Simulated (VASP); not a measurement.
Write the native input for VASP 6.6.1 that does the following.

| Quantity | Value |
| --- | --- |
| Task | single point |
| Functional | RPBE |
| Potentials or basis | VASP PAW PBE potentials, release 64 (Ca_sv, S) |
| Cutoff | 500 eV |
| k mesh | 8 × 8 × 8 |
| Occupations | gaussian, width 0.02 eV |
| Spin | no spin polarisation |
| Dipole correction | no |
| Further INCAR settings | ALGO = Normal; EDIFF = 1e-06; NBANDS = 15 |

The structure of CaS (Oldhamite) lies in POSCAR:

```
CaS
1.0
    4.0206091600      0.0000000000      0.0000000000
    2.0103045800      3.4819496712      0.0000000000
    2.0103045800      1.1606498904      3.2828136324
Ca S
1 1
Direct
    0.0000000000      0.0000000000      0.0000000000
    0.5000000000      0.5000000000      0.5000000000
```

These files were run (other wordings do the same):

INCAR

```
ALGO = Normal
EDIFF = 1E-6
ENCUT = 500
GGA = RP
GGA_COMPAT = False
ISIF = 2
ISMEAR = 0
LASPH = True
LCHARG = True
LELF = True
LREAL = False
LVHAR = True
LWAVE = False
NBANDS = 15
NELM = 120
PREC = Accurate
SIGMA = 0.02
```

KPOINTS

```
k-points
0
Gamma
  8 8 8
```

Potentials or basis: VASP PAW PBE potentials, release 64 (Ca_sv, S).

Command:

```console
$ cat potpaw_PBE.64/Ca_sv/POTCAR potpaw_PBE.64/S/POTCAR > POTCAR
$ mpirun -np 1 vasp_std > vasp.out
```

Results of the run:

```json
{"Pressure": "3.2 GPa", "Band gap on the k mesh": "2.47 eV, indirect (least direct gap 3.27 eV)"}
```

Caveat: the PAW data sets were made with another functional, which shifts forces and pressure a little.

Wall time 48 s on 1 thread of Intel Xeon 8259CL, with other jobs on the host, peak memory 0.17 GiB.
